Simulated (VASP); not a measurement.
NaCl:

```
Na Cl
1.0
     0.00000    2.81000    2.81000
     2.81000    0.00000    2.81000
     2.81000    2.81000    0.00000
Na Cl
1 1
Direct
  0.00000 0.00000 0.00000
  0.50000 0.50000 0.50000
```

| Item | Value |
| --- | --- |
| Program | VASP 6.6.1 |
| Task | relaxation of cell and atoms |
| Functional | PBE |
| Potentials or basis | VASP PAW PBE potentials, release 64 (Na_pv, Cl) |
| Cutoff | 500 eV |
| k mesh | 6 × 6 × 6 |
| Occupations | gaussian, width 0.01 eV |
| Spin | no spin polarisation |

At the start: pressure 1.0 GPa; volume 22.19 Å³/atom.

Q: How do energy, volume and symmetry change on relaxing?

A: Over 3 steps the energy falls by 2.5 meV/atom and the volume is 23.05 Å³/atom (+3.9 %); space group Fm-3m (No. 225, to 0.1 Å) before and after.

Step by step:
| step | energy change (eV) | largest force (eV/Å) | pressure (GPa) | volume (Å³) |
| --- | --- | --- | --- | --- |
| 1 | 0.0000 | 0.0000 | 0.99 | 44.38 |
| 2 | -0.0039 | 0.0000 | 0.44 | 45.26 |
| 3 | -0.0050 | 0.0000 | -0.02 | 46.10 |

Final structure:
```
Na Cl
1.0
     0.00000    2.84594    2.84594
     2.84594    0.00000    2.84594
     2.84594    2.84594    0.00000
Na Cl
1 1
Direct
  0.00000 0.00000 0.00000
  0.50000 0.50000 0.50000
```

The PBE cell relaxation behind this (2 atoms in its input) needed 21 s on one MPI rank of AMD EPYC 7R43 (Zen 3). The command was `mpirun -np 1 vasp_std > vasp.out`. The host was shared with other jobs, which can slow a run.
